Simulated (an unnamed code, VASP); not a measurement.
# One calculation of InSb, two programs

File INCAR:

```
ALGO = Normal
DIPOL = 0.5 0.5 0.385
EDIFF = 1E-6
ENCUT = 400
GGA = PE
GGA_COMPAT = F
IDIPOL = 3
ISIF = 2
ISMEAR = 0
IVDW = 12
LASPH = T
LCHARG = F
LDIPOL = T
LREAL = F
LWAVE = F
NBANDS = 26
NELM = 120
NELMDL = -8
PREC = Accurate
SIGMA = 0.05
```

KPOINTS

```
k-points
0
Gamma
  6 6 1
```

POSCAR

```
InSb
1.0
    4.6453223757      0.0000000000      0.0000000000
   -2.3226611879      4.0229671861      0.0000000000
    0.0000000000      0.0000000000     19.0491149520
In Sb
2 2
Direct
    0.3333333333      0.6666666667      0.2768925217
    0.8888888889      1.4444444444      0.5327866926
    0.6666666667      0.3333333333      0.2362314476
    1.2222222222      1.1111111111      0.4921256184
```

Input for the unnamed code:

```yaml
crystal:
  lattice:
    - [4.6453223757, 0.0, 0.0]
    - [-2.3226611879, 4.0229671861, 0.0]
    - [0.0, 0.0, 19.049114952]
  atoms:
    - { symbol: In, position: [0.3333333333, 0.6666666667, 0.2768925217] }
    - { symbol: Sb, position: [0.6666666667, 0.3333333333, 0.2362314476] }
    - { symbol: In, position: [0.8888888889, 1.4444444444, 0.5327866926] }
    - { symbol: Sb, position: [1.2222222222, 1.1111111111, 0.4921256184] }
kpoints:
  mp_grid: { grid: [6, 6, 1] }
hamiltonian:
  xc: pbe
  pseudopotentials: { kind: paw, paw: { folder: soft_1 } }
  dispersion: d3bj
scf:
  occupations: { method: gaussian, width: 0.05 }
  mixing: { preconditioner: kerker_dos }
output:
  forces: true
  eigenvalues: true
efield:
  axis: 3
  dipole_correction: true
  ramp_width: 0.04
```

Alike in both runs: task single point; functional PBE; dispersion D3(BJ); k mesh 6 × 6 × 1; occupations gaussian, width 0.05 eV; no spin polarisation.

|  | VASP | unnamed code |
| --- | --- | --- |
| version | VASP 6.6.1 | unnamed code |
| potentials or method | VASP PAW PBE potentials, release 64 (In_d, Sb) | scalar-relativistic, plane waves, PAW |
| plane-wave cutoff (eV) | 400 | 420 |
| valence electrons in the cell | 36 | 56 |

```csv
,VASP,unnamed code,unnamed code less VASP
gap on the k mesh at the Fermi level (eV),0.20,0.21,+0.013
rms of the force components (eV/Å),0.054,0.053,-0.0011
```

VASP's potentials hold 36 valence electrons a cell and the unnamed code's 56, so a difference there can come from the potentials and not from the codes.

Spin-orbit coupling is off throughout.

Time and hardware:

- unnamed code: 5.5 s of wall time on 1 thread of an AMD EPYC 9R45 (Zen 5), started by `dft run input.yaml --threads 1 --pin off --max-ram 3072MiB --backend cpu --events-out ev --progress --plain --runs-dir out`.

Each time is that of a single run on a host shared with other jobs, which can slow it. A run may also have computed things that aren't shown. The unnamed code was a development build.
